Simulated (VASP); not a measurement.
SnC3:

```
CELL_PARAMETERS angstrom
2.97889 0.00000 0.00000
0.00000 2.97889 0.00000
0.00000 0.00000 4.64352
ATOMIC_POSITIONS crystal
C 0.50000 0.00000 0.82036
C 0.50000 0.50000 0.00000
C 0.00000 0.50000 0.17964
Sn 0.00000 0.00000 0.50000
```

Program: VASP 6.6.1. Alike in all runs: task single point; no spin polarisation; cell as given; k mesh 4 × 4 × 4; smearing gaussian 0.01 eV.

**Question.** Order these runs on this cell by their pressure, lowest first.
A. level PBE; potentials or basis VASP PAW PBE potentials, release 64 (C, Sn_d); cutoff (eV) 520
B. level r2SCAN; potentials or basis VASP PAW PBE potentials, release 64 (C, Sn_d); cutoff (eV) 520
C. level LDA; potentials or basis VASP PAW LDA potentials, release 64 (C, Sn_d); cutoff (eV) 600
D. level HSE06; potentials or basis VASP PAW PBE potentials, release 64 (C, Sn_d); cutoff (eV) 520; grid for exact exchange (PRECFOCK) Normal; share of exact exchange 0.25; screening parameter 0.2079 1/Å

**Answer.** C (-7.6 GPa), D (-3.9 GPa), B (0.3 GPa), A (2.6 GPa).

Caveats: all runs use coarse meshes; the PAW data sets were made with another functional, which shifts forces and pressure a little (at least some runs).

Wall-clock times with 4 atoms in the input: PBE single point, 16 s; LDA single point, 17 s; r2SCAN single point, 56 s; HSE06 single point, 21 min. They ran on one MPI rank of Intel Xeon (Emerald Rapids) or Intel Xeon 8481C. Launch command: `mpirun -np 1 vasp_std > vasp.out`. This isn't a like-for-like benchmark. The hosts were shared with other jobs, which can slow a run.
